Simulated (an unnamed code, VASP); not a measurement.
One calculation of NaCl, two programs

Contents of INCAR:

```
SYSTEM = NaCl
  PREC = Accurate
  ENCUT = 520
  EDIFF = 1E-6
  ISMEAR = 0
  SIGMA = 0.01
  LREAL = .FALSE.
  LASPH = .TRUE.
  NELM = 60
  ALGO = Normal
  ISIF = 2
  LWAVE = .FALSE.
  LCHARG = .FALSE.
  GGA = PE
  NBANDS = 22
```

KPOINTS

```
Automatic mesh
0
G
  6 6 4
  0 0 0
```

File POSCAR:

```
NaCl
1.0
    4.7299273022      0.0000000000      0.0000000000
   -2.3649636511      4.0962372018      0.0000000000
    0.0000000000      0.0000000000      5.6001556637
Na Cl
2 2
Direct
    0.3333333333      0.6666666667      0.2500000000
    0.6666666667      0.3333333333      0.7500000000
    0.6666666667      0.3333333333      0.2500000000
    0.3333333333      0.6666666667      0.7500000000
```

Input for the unnamed code:

```yaml
crystal:
  lattice:
    - [4.7299273022, 0.0, 0.0]
    - [-2.3649636511, 4.0962372018, 0.0]
    - [0.0, 0.0, 5.6001556637]
  atoms:
    - { symbol: Na, position: [0.3333333333, 0.6666666667, 0.25] }
    - { symbol: Na, position: [0.6666666667, 0.3333333333, 0.75] }
    - { symbol: Cl, position: [0.6666666667, 0.3333333333, 0.25] }
    - { symbol: Cl, position: [0.3333333333, 0.6666666667, 0.75] }
kpoints:
  mp_grid: { grid: [6, 6, 4] }
hamiltonian:
  xc: pbe
scf:
  occupations: { method: fixed }
  n_extra_bands: 5
output:
  forces: true
  stress: true
  eigenvalues: true
```

Alike in both runs: task single point; functional PBE; k mesh 6 × 6 × 4; no spin polarisation.

|  | VASP | unnamed code |
| --- | --- | --- |
| version | VASP 6.6.1 | unnamed code |
| potentials or method | VASP PAW PBE potentials, release 64 (Na_pv, Cl) | plane waves, PAW |
| plane-wave cutoff (eV) | 520 | 420 |
| occupations | gaussian, width 0.01 eV | fixed |
| valence electrons in the cell | 28 | 32 |

|  | VASP | unnamed code | unnamed code less VASP |
| --- | --- | --- | --- |
| gap on the k mesh at the Fermi level (eV) | 4.81 | 4.81 | +0.001 |
| pressure (GPa) | 0.6 | 0.6 | +0.02 |

VASP's potentials hold 28 valence electrons a cell and the unnamed code's 32, so a difference there can come from the potentials and not from the codes.

Cost of the runs:

- unnamed code: 1.4 s of wall time on 2 threads of an Arm Neoverse V1, started by `dft run input.yaml --threads 2 --pin off --max-ram 2764MiB --backend cpu --events-out ev --progress --plain --runs-dir out`.

Each time is that of a single run on a host shared with other jobs, which can slow it. A time includes anything else that the run computed. The unnamed code was a development build.
